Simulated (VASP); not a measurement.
# CdSe (F-43m) in VASP: settings compared, part 2 of 2

VASP 6.6.1.

### 3 Single point, PBE, non-collinear spin, zero start, spin-orbit coupling

File INCAR:

```
ALGO = Normal ; EDIFF = 1E-7
ENCUT = 520 ; GGA = PE
GGA_COMPAT = False ; ISIF = 2
ISMEAR = -1 ; LASPH = True
LCHARG = False ; LORBIT = 11
LORBMOM = True ; LREAL = False
LSORBIT = True ; LWAVE = False
MAGMOM = 0 0 0 0 0 0 ; NBANDS = 30
NELM = 150 ; PREC = Accurate
SIGMA = 0.05
```

File KPOINTS:

```
k-points
0
Gamma
  6 6 6
```

File POSCAR:

```
CdSe
1.0
    0.0000000000      3.0702711986      3.0702711986
    3.0702711986      0.0000000000      3.0702711986
    3.0702711986      3.0702711986      0.0000000000
Cd Se
1 1
Direct
    0.0000000000      0.0000000000      0.0000000000
    0.2500000000      0.2500000000      0.2500000000
```

Potentials or basis: VASP PAW PBE potentials, release 64 (Cd, Se).

On the command line:

```console
> cat potpaw_PBE.64/Cd/POTCAR potpaw_PBE.64/Se/POTCAR > POTCAR
> mpirun -np 1 vasp_ncl > vasp.out
```

OUTCAR:

```text
EDIFF = 1E-7
   ENCUT = 520
   GGA = PE
   ISIF = 2
   ISMEAR = -1
   LASPH = True
   LORBIT = 11
   LREAL = False
   LSORBIT = True
   NELM = 150
   PREC = Accurate

 ion  position               nearest neighbor table
   1  0.000  0.000  0.000-   2 2.66   2 2.66   2 2.66   2 2.66
   2  0.250  0.250  0.250-   1 2.66   1 2.66   1 2.66   1 2.66

  LATTYP: Found a face centered cubic cell.
 ALAT       =     6.1405423972

  Lattice vectors:

 A1 = (   0.0000000000,   3.0702711986,   3.0702711986)
 A2 = (   3.0702711986,   0.0000000000,   3.0702711986)
 A3 = (   3.0702711986,   3.0702711986,   0.0000000000)

Analysis of symmetry for initial positions (statically):
=====================================================================
 Subroutine PRICEL returns:
 Original cell was already a primitive cell.

 Routine SETGRP: Setting up the symmetry group for a
 face centered cubic supercell.

 Subroutine GETGRP returns: Found 24 space group operations
 (whereof 24 operations were pure point group operations)
 out of a pool of 48 trial point group operations.

The static configuration has the point symmetry T_d .

Analysis of symmetry for dynamics (positions and initial velocities):
=====================================================================
 Subroutine PRICEL returns:
 Original cell was already a primitive cell.

 Routine SETGRP: Setting up the symmetry group for a
 face centered cubic supercell.

 Subroutine GETGRP returns: Found 24 space group operations
 (whereof 24 operations were pure point group operations)
 out of a pool of 48 trial point group operations.

The dynamic configuration has the point symmetry T_d .

Analysis of structural, dynamic, and magnetic symmetry:
=====================================================================
 Subroutine PRICEL returns:
 Original cell was already a primitive cell.

[... 926 lines left out ...]
            0.000   0.000   0.000

 orbital moment (y)

 # of ion     p       d       tot
 ----------------------------------------
  1         0.000   0.000   0.000
  2         0.000  -0.000   0.000
 ----------------------------------------
            0.000   0.000   0.000

 orbital moment (z)

 # of ion     p       d       tot
 ----------------------------------------
  1         0.000   0.000   0.000
  2         0.000   0.000   0.000
 ----------------------------------------
            0.000   0.000   0.000

 Spin-Orbit-Coupling matrix elements

 Ion:    1  E_soc:     -0.0575937
 l=   1
     0.0000000    -0.0026483    -0.0026483
    -0.0026483     0.0000000    -0.0026483
    -0.0026483    -0.0026483     0.0000000
 l=   2
     0.0000000    -0.0014099     0.0000000    -0.0014099    -0.0055408
    -0.0014099     0.0000000    -0.0041556    -0.0014099    -0.0013852
     0.0000000    -0.0041556     0.0000000    -0.0041556     0.0000000
    -0.0014099    -0.0014099    -0.0041556     0.0000000    -0.0013852
    -0.0055408    -0.0013852     0.0000000    -0.0013852     0.0000000
 l=   3
     0.0000000     0.0000000     0.0000000     0.0000000     0.0000000     0.0000000     0.0000000
     0.0000000     0.0000000     0.0000000     0.0000000     0.0000000     0.0000000     0.0000000
     0.0000000     0.0000000     0.0000000     0.0000000     0.0000000     0.0000000     0.0000000
     0.0000000     0.0000000     0.0000000     0.0000000     0.0000000     0.0000000     0.0000000
     0.0000000     0.0000000     0.0000000     0.0000000     0.0000000     0.0000000     0.0000000
     0.0000000     0.0000000     0.0000000     0.0000000     0.0000000     0.0000000     0.0000000
     0.0000000     0.0000000     0.0000000     0.0000000     0.0000000     0.0000000     0.0000000

 Ion:    2  E_soc:     -0.0400544
 l=   1
     0.0000000    -0.0066688    -0.0066688
    -0.0066688     0.0000000    -0.0066688
    -0.0066688    -0.0066688     0.0000000
 l=   2
     0.0000000    -0.0000033     0.0000000    -0.0000033    -0.0000036
    -0.0000033     0.0000000    -0.0000027    -0.0000033    -0.0000009
     0.0000000    -0.0000027     0.0000000    -0.0000027     0.0000000
    -0.0000033    -0.0000033    -0.0000027     0.0000000    -0.0000009
    -0.0000036    -0.0000009     0.0000000    -0.0000009     0.0000000
 l=   3
     0.0000000     0.0000000     0.0000000     0.0000000     0.0000000     0.0000000     0.0000000
     0.0000000     0.0000000     0.0000000     0.0000000     0.0000000     0.0000000     0.0000000
     0.0000000     0.0000000     0.0000000     0.0000000     0.0000000     0.0000000     0.0000000
     0.0000000     0.0000000     0.0000000     0.0000000     0.0000000     0.0000000     0.0000000
     0.0000000     0.0000000     0.0000000     0.0000000     0.0000000     0.0000000     0.0000000
     0.0000000     0.0000000     0.0000000     0.0000000     0.0000000     0.0000000     0.0000000
     0.0000000     0.0000000     0.0000000     0.0000000     0.0000000     0.0000000     0.0000000

 total charge

# of ion       s       p       d       tot
------------------------------------------
    1        0.440   0.300   9.554  10.295
    2        1.444   2.383   0.020   3.847
--------------------------------------------------
tot          1.884   2.683   9.575  14.142

 magnetization (x)

# of ion       s       p       d       tot
------------------------------------------
    1       -0.000   0.000  -0.000  -0.000
    2        0.000   0.000   0.000   0.000
--------------------------------------------------
tot         -0.000   0.000  -0.000   0.000

 magnetization (y)

# of ion       s       p       d       tot
------------------------------------------
    1       -0.000   0.000   0.000  -0.000
    2        0.000   0.000   0.000   0.000
--------------------------------------------------
tot         -0.000   0.000   0.000  -0.000

 magnetization (z)

# of ion       s       p       d       tot
------------------------------------------
    1       -0.000  -0.000  -0.000  -0.000
    2        0.000   0.000   0.000   0.000
--------------------------------------------------
tot         -0.000  -0.000  -0.000  -0.000
```

OSZICAR:

```text
N       E                     dE             d eps       ncg     rms          rms(c)
DAV:   1     0.120841066735E+03    0.12084E+03   -0.84641E+03  1328   0.108E+03
DAV:   2     0.319651102434E+00   -0.12052E+03   -0.11472E+03  1458   0.279E+02
DAV:   3    -0.587270449074E+01   -0.61924E+01   -0.61469E+01  1538   0.635E+01
DAV:   4    -0.591626972984E+01   -0.43565E-01   -0.43554E-01  1488   0.524E+00
DAV:   5    -0.591652759415E+01   -0.25786E-03   -0.25786E-03  1574   0.369E-01    0.600E+00
DAV:   6    -0.555253862344E+01    0.36399E+00   -0.48187E-01  1594   0.935E+00    0.477E+00
DAV:   7    -0.553425346171E+01    0.18285E-01   -0.19045E-01  1440   0.297E+00    0.209E+00
DAV:   8    -0.553492876745E+01   -0.67531E-03   -0.16225E-02  1488   0.161E+00    0.533E-01
DAV:   9    -0.553491653330E+01    0.12234E-04   -0.81411E-04  1512   0.382E-01    0.193E-01
DAV:  10    -0.553508243814E+01   -0.16590E-03   -0.53172E-04  1452   0.251E-01    0.440E-02
DAV:  11    -0.553515332165E+01   -0.70884E-04   -0.14414E-04  1452   0.169E-01    0.348E-02
DAV:  12    -0.553516700749E+01   -0.13686E-04   -0.37000E-05  1458   0.518E-02    0.768E-03
DAV:  13    -0.553516682508E+01    0.18241E-06   -0.19674E-06  1482   0.935E-03    0.301E-03
DAV:  14    -0.553516713158E+01   -0.30650E-06   -0.90964E-07  1482   0.551E-03    0.278E-03
DAV:  15    -0.553516719549E+01   -0.63905E-07   -0.25695E-08  1184   0.146E-03
   1 F= -.55351672E+01 E0= -.55351175E+01  d E =-.994730E-04  mag=     0.0000     0.0000     0.0000
```

stdout:

```text
POSCAR found type information on POSCAR CdSe
 POSCAR found :  2 types and       2 ions
 scaLAPACK will be used
 LDA part: xc-table for (Slater+PW92), standard interpolation
 POSCAR, INCAR and KPOINTS ok, starting setup
 FFT: planning ... GRIDC
 FFT: planning ... GRID_SOFT
 FFT: planning ... GRID
 WAVECAR not read
 entering main loop
```

Run time: 60 s. Hardware: 1 thread of Oxide Virtual Turin-like, shared host; peak memory 0.3 GiB.

What came out:

- Free energy: -5.5352 eV
- Pressure: 1.6 GPa
- Net moment: 0.00 μB per cell
- Valence electrons inside the program's atomic spheres: Cd 10.29; Se 3.85

Moments on the atoms (μB; x, y, z):
```
Cd  0.00 0.00 0.00
Se  0.00 0.00 0.00
```

### 4 Single point, PBE, non-collinear spin, zero start, spin-orbit coupling

This run uses another cell than the first one, of 29.74 Å³/atom.

File INCAR:

```
SYSTEM = CdSe
PREC = Accurate
ENCUT = 520
EDIFF = 1E-7
ISMEAR = -1
SIGMA = 0.05
LREAL = .False.
LASPH = .True.
NELM = 150
ALGO = Normal
ISIF = 2
LWAVE = .False.
LCHARG = .False.
MAGMOM = 0 0 0 0 0 0
LORBIT = 11
LSORBIT = .True.
GGA_COMPAT = .False.
LORBMOM = .True.
GGA = PE
NBANDS = 30
```

File KPOINTS:

```
regular mesh
0
Gamma
  6 6 6
  0 0 0
```

File POSCAR:

```
CdSe
1.0
    0.0000000000      3.0982093823      3.0982093823
    3.0982093823      0.0000000000      3.0982093823
    3.0982093823      3.0982093823      0.0000000000
Cd Se
1 1
Direct
    0.0000000000      0.0000000000      0.0000000000
    0.2500000000      0.2500000000      0.2500000000
```

Potentials or basis: VASP PAW PBE potentials, release 64 (Cd, Se).

On the command line:

```console
> cat potpaw_PBE.64/Cd/POTCAR potpaw_PBE.64/Se/POTCAR > POTCAR
> mpirun -np 1 vasp_ncl > vasp.out
```

OUTCAR:

```text
SYSTEM = CdSe
   PREC = Accurate
   ENCUT = 520
   EDIFF = 1E-7
   ISMEAR = -1
   LREAL = .False.
   LASPH = .True.
   NELM = 150
   ISIF = 2
   LORBIT = 11
   LSORBIT = .True.
   GGA = PE

 ion  position               nearest neighbor table
   1  0.000  0.000  0.000-   2 2.68   2 2.68   2 2.68   2 2.68
   2  0.250  0.250  0.250-   1 2.68   1 2.68   1 2.68   1 2.68

  LATTYP: Found a face centered cubic cell.
 ALAT       =     6.1964187646

  Lattice vectors:

 A1 = (   0.0000000000,   3.0982093823,   3.0982093823)
 A2 = (   3.0982093823,   0.0000000000,   3.0982093823)
 A3 = (   3.0982093823,   3.0982093823,   0.0000000000)

Analysis of symmetry for initial positions (statically):
=====================================================================
 Subroutine PRICEL returns:
 Original cell was already a primitive cell.

 Routine SETGRP: Setting up the symmetry group for a
 face centered cubic supercell.

 Subroutine GETGRP returns: Found 24 space group operations
 (whereof 24 operations were pure point group operations)
 out of a pool of 48 trial point group operations.

The static configuration has the point symmetry T_d .

Analysis of symmetry for dynamics (positions and initial velocities):
=====================================================================
 Subroutine PRICEL returns:
 Original cell was already a primitive cell.

 Routine SETGRP: Setting up the symmetry group for a
 face centered cubic supercell.

 Subroutine GETGRP returns: Found 24 space group operations
 (whereof 24 operations were pure point group operations)
 out of a pool of 48 trial point group operations.

The dynamic configuration has the point symmetry T_d .

Analysis of structural, dynamic, and magnetic symmetry:
=====================================================================
 Subroutine PRICEL returns:
 Original cell was already a primitive cell.

 Routine SETGRP: Setting up the symmetry group for a
 face centered cubic supercell.

 Subroutine GETGRP returns: Found 24 space group operations
 (whereof 24 operations were pure point group operations)
 out of a pool of 48 trial point group operations.

The overall configuration has the point symmetry T_d .

 Subroutine INISYM returns: Found 24 space group operations
 (whereof 24 operations are pure point group operations),
 and found     1 'primitive' translations

----------------------------------------------------------------------------------------

                                     Primitive cell

  volume of cell :      59.4788

  direct lattice vectors                    reciprocal lattice vectors
     0.000000000  3.098209382  3.098209382    -0.161383541  0.161383541  0.161383541
     3.098209382  0.000000000  3.098209382     0.161383541 -0.161383541  0.161383541
     3.098209382  3.098209382  0.000000000     0.161383541  0.161383541 -0.161383541

  length of vectors
     4.381529728  4.381529728  4.381529728     0.279524492  0.279524492  0.279524492

  position of ions in fractional coordinates (direct lattice)
     0.000000000  0.000000000  0.000000000
[... 864 lines left out ...]
  Direction    XX          YY          ZZ          XY          YZ          ZX
  --------------------------------------------------------------------------------------
  -------------------------------------------------------------------------------------
  Total        0.0890419      0.0890419      0.0890419      0.0000000      0.0000000      0.0000000
  in kB        2.3985169      2.3985169      2.3985169      0.0000000      0.0000000      0.0000000
  external PRESSURE =       2.3985169 kB  Pullay stress =       0.0000000 kB

 VOLUME and BASIS-vectors are now :
 -----------------------------------------------------------------------------
  energy-cutoff  :      520.00
  volume of cell :       59.48
      direct lattice vectors                 reciprocal lattice vectors
     0.000000000  3.098209382  3.098209382    -0.161383541  0.161383541  0.161383541
     3.098209382  0.000000000  3.098209382     0.161383541 -0.161383541  0.161383541
     3.098209382  3.098209382  0.000000000     0.161383541  0.161383541 -0.161383541

 POSITION                                       TOTAL-FORCE (eV/Angst)
 -----------------------------------------------------------------------------------
      0.00000      0.00000      0.00000         0.000000      0.000000     -0.000000
      1.54910      1.54910      1.54910        -0.000000     -0.000000      0.000000
 -----------------------------------------------------------------------------------
    total drift:                                0.000000      0.000000      0.000000

  FREE ENERGIE OF THE ION-ELECTRON SYSTEM (eV)
  ---------------------------------------------------
  free  energy   TOTEN  =        -5.5439599877 eV

  energy  without entropy=       -5.5438021674  energy(sigma->0) =       -5.54388108

 orbital moment (x)

 # of ion     p       d       tot
 ----------------------------------------
  1        -0.000  -0.000  -0.000
  2        -0.000  -0.000  -0.000
 ----------------------------------------
           -0.000  -0.000  -0.000

 orbital moment (y)

 # of ion     p       d       tot
 ----------------------------------------
  1         0.000  -0.000  -0.000
  2        -0.000   0.000  -0.000
 ----------------------------------------
           -0.000  -0.000  -0.000

 orbital moment (z)

 # of ion     p       d       tot
 ----------------------------------------
  1         0.000   0.000   0.000
  2         0.000  -0.000  -0.000
 ----------------------------------------
            0.000  -0.000  -0.000

 Spin-Orbit-Coupling matrix elements

 Ion:    1  E_soc:     -0.0569217
 l=   1
     0.0000000    -0.0025553    -0.0025553
    -0.0025553     0.0000000    -0.0025553
    -0.0025553    -0.0025553     0.0000000
 l=   2
     0.0000000    -0.0014032     0.0000000    -0.0014032    -0.0055284
    -0.0014032     0.0000000    -0.0041463    -0.0014032    -0.0013821
     0.0000000    -0.0041463     0.0000000    -0.0041463     0.0000000
    -0.0014032    -0.0014032    -0.0041463     0.0000000    -0.0013821
    -0.0055284    -0.0013821     0.0000000    -0.0013821     0.0000000
 l=   3
     0.0000000     0.0000000     0.0000000     0.0000000     0.0000000     0.0000000     0.0000000
     0.0000000     0.0000000     0.0000000     0.0000000     0.0000000     0.0000000     0.0000000
     0.0000000     0.0000000     0.0000000     0.0000000     0.0000000     0.0000000     0.0000000
     0.0000000     0.0000000     0.0000000     0.0000000     0.0000000     0.0000000     0.0000000
     0.0000000     0.0000000     0.0000000     0.0000000     0.0000000     0.0000000     0.0000000
     0.0000000     0.0000000     0.0000000     0.0000000     0.0000000     0.0000000     0.0000000
     0.0000000     0.0000000     0.0000000     0.0000000     0.0000000     0.0000000     0.0000000

 Ion:    2  E_soc:     -0.0404276
 l=   1
     0.0000000    -0.0067315    -0.0067315
    -0.0067315     0.0000000    -0.0067315
    -0.0067315    -0.0067315     0.0000000
 l=   2
     0.0000000    -0.0000031     0.0000000    -0.0000031    -0.0000033
    -0.0000031     0.0000000    -0.0000025    -0.0000031    -0.0000008
     0.0000000    -0.0000025     0.0000000    -0.0000025     0.0000000
    -0.0000031    -0.0000031    -0.0000025     0.0000000    -0.0000008
    -0.0000033    -0.0000008     0.0000000    -0.0000008     0.0000000
 l=   3
     0.0000000     0.0000000     0.0000000     0.0000000     0.0000000     0.0000000     0.0000000
     0.0000000     0.0000000     0.0000000     0.0000000     0.0000000     0.0000000     0.0000000
     0.0000000     0.0000000     0.0000000     0.0000000     0.0000000     0.0000000     0.0000000
     0.0000000     0.0000000     0.0000000     0.0000000     0.0000000     0.0000000     0.0000000
     0.0000000     0.0000000     0.0000000     0.0000000     0.0000000     0.0000000     0.0000000
     0.0000000     0.0000000     0.0000000     0.0000000     0.0000000     0.0000000     0.0000000
     0.0000000     0.0000000     0.0000000     0.0000000     0.0000000     0.0000000     0.0000000

 total charge

# of ion       s       p       d       tot
------------------------------------------
    1        0.436   0.286   9.554  10.276
    2        1.445   2.369   0.019   3.833
--------------------------------------------------
tot          1.882   2.655   9.573  14.109

 magnetization (x)

# of ion       s       p       d       tot
------------------------------------------
    1        0.000  -0.000   0.000  -0.000
    2        0.000   0.000   0.000   0.000
--------------------------------------------------
tot          0.000  -0.000   0.000  -0.000

 magnetization (y)

# of ion       s       p       d       tot
------------------------------------------
    1        0.000   0.000   0.000   0.000
    2        0.000   0.000   0.000   0.000
--------------------------------------------------
tot          0.000   0.000   0.000   0.000

 magnetization (z)

# of ion       s       p       d       tot
------------------------------------------
    1        0.000  -0.000  -0.000  -0.000
    2       -0.000   0.000   0.000   0.000
--------------------------------------------------
tot          0.000  -0.000  -0.000   0.000
```

Wall time 2.2 min (1 thread of Oxide Virtual Turin-like, shared host); peak memory 0.36 GiB.

What came out:

```yaml
Free_energy: -5.5440 eV
Pressure: 0.2 GPa
Net_moment: 0.00 μB per cell
Valence_electrons_inside_the_program's_atomic_spheres: Cd 10.28; Se 3.83
```

Moments on the atoms (μB; x, y, z):
```
Cd  0.00 0.00 0.00
Se  0.00 0.00 0.00
```

### 5 Summary

```csv
task,level,spin,cell,k mesh,cutoff (eV),pressure (GPa),moment (μB)
relaxation of cell and atoms,revPBE,off,"relaxed from a = 4.342 Å, angles 60.0°, 2 atoms",8 × 8 × 8,600,0.0,-
single point,PBE,"non-collinear, zero start, SOC","a = 4.342 Å, angles 60.0°, 2 atoms",6 × 6 × 6,520,1.6,0.00
single point,PBE,"non-collinear, zero start, SOC","a = 4.382 Å, angles 60.0°, 2 atoms",6 × 6 × 6,520,0.2,0.00
```

Alike in all rows: potentials or basis VASP PAW PBE potentials, release 64 (Cd, Se); smearing fermi-dirac 0.05 eV.

Caveats: the PAW data sets were made with another functional, which shifts forces and pressure a little (at least some runs).

Absolute energies hang on the potentials; compare differences alone.
